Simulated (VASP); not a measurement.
The system is SbI.

```xyz
2
Lattice="3.8379 0.0000 0.0000 0.0000 3.8379 0.0000 0.0000 0.0000 3.8379" Properties=species:S:1:pos:R:3 pbc="T T T"
I     1.9189    1.9189    1.9189
Sb    0.0000    0.0000    0.0000
```

| Quantity | Value |
| --- | --- |
| Program | VASP 6.6.1 |
| Task | relaxation of cell and atoms |
| Functional | PBE |
| Potentials or basis | VASP PAW PBE potentials, release 64 (I, Sb) |
| Cutoff | 500 eV |
| k mesh | 5 × 5 × 5 |
| Occupations | methfessel-paxton, width 0.2299 eV |
| Spin | no spin polarisation |

At the start: pressure 4.0 GPa; volume 28.26 Å³/atom.

Q: How do energy, volume and symmetry change on relaxing?

A: Over 3 steps the energy falls by 25.8 meV/atom and the volume is 30.50 Å³/atom (+7.9 %); space group Pm-3m (No. 221, to 0.1 Å) before and after.

Step by step:
| step | energy change (eV) | largest force (eV/Å) | pressure (GPa) | volume (Å³) |
| --- | --- | --- | --- | --- |
| 1 | 0.0000 | 0.0000 | 3.98 | 56.53 |
| 2 | -0.0472 | 0.0000 | -0.94 | 62.47 |
| 3 | -0.0515 | 0.0000 | 0.01 | 61.01 |

Final structure:
```
I Sb
1.0
     3.93662    0.00000    0.00000
     0.00000    3.93662    0.00000
     0.00000    0.00000    3.93662
I Sb
1 1
Direct
  0.50000 0.50000 0.50000
  0.00000 0.00000 0.00000
```

The PBE cell relaxation behind this (2 atoms in its input) took 18 s (wall time) on one MPI rank of Intel Xeon 8481C. Launch command: `mpirun -np 1 vasp_std > vasp.out`. The host was shared, so the time is rough.
